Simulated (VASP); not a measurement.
# Ni: single point with PBE

Ni:

```
Ni
1.0
     0.00000    1.68585    1.68585
     1.68585    0.00000    1.68585
     1.68585    1.68585    0.00000
Ni
1
Direct
  0.00000 0.00000 0.00000
```

```
Program             : VASP 6.6.1
Task                : single point
Functional          : PBE
Potentials or basis : VASP PAW PBE potentials, release 64 (Ni)
Cutoff              : 520 eV
k mesh              : 20 × 20 × 20
Occupations         : gaussian, width 0.1 eV
Spin                : collinear spin, ferromagnetic start
Starting moments    : [0.75] μB
```

```yaml
Pressure: 34.3 GPa
Net_moment: 0.61 μB per cell
Site_moments: Ni +0.61 μB
Valence_electrons_inside_the_program's_atomic_spheres: Ni 9.57
```

Levels at points of the mesh, in eV from the Fermi level:
Spin up:
```
           k point  band 3  band 4  band 5  band 6  band 7  band 8
(0.00, 0.00, 0.00)   -2.78   -2.78   -1.38   -1.38   24.79   29.67
(0.50, 0.00, 0.00)   -2.78   -0.57   -0.57   -0.53    6.64   23.22
(0.50, 0.50, 0.00)   -0.52   -0.39   -0.39    2.54   10.41   16.05
```
Spin down:
| k point | band 2 | band 3 | band 4 | band 5 | band 6 | band 7 | band 8 | band 9 |
| --- | --- | --- | --- | --- | --- | --- | --- | --- |
| (0.00, 0.00, 0.00) | -2.05 | -2.05 | -2.05 | -0.80 | -0.80 | 24.65 | 29.64 | 29.64 |
| (0.50, 0.00, 0.00) | -2.18 | -2.18 | -0.58 | 0.18 | 0.18 | 7.07 | 23.09 | 27.06 |
| (0.50, 0.50, 0.00) | -4.33 | 0.08 | 0.45 | 0.45 | 2.52 | 10.67 | 16.07 | 16.07 |

Wall time 60 s on 1 thread of AMD EPYC 7R13 Processor (Zen 3), on a shared host, peak memory 0.13 GiB.

Caveat: the cell stands under pressure.
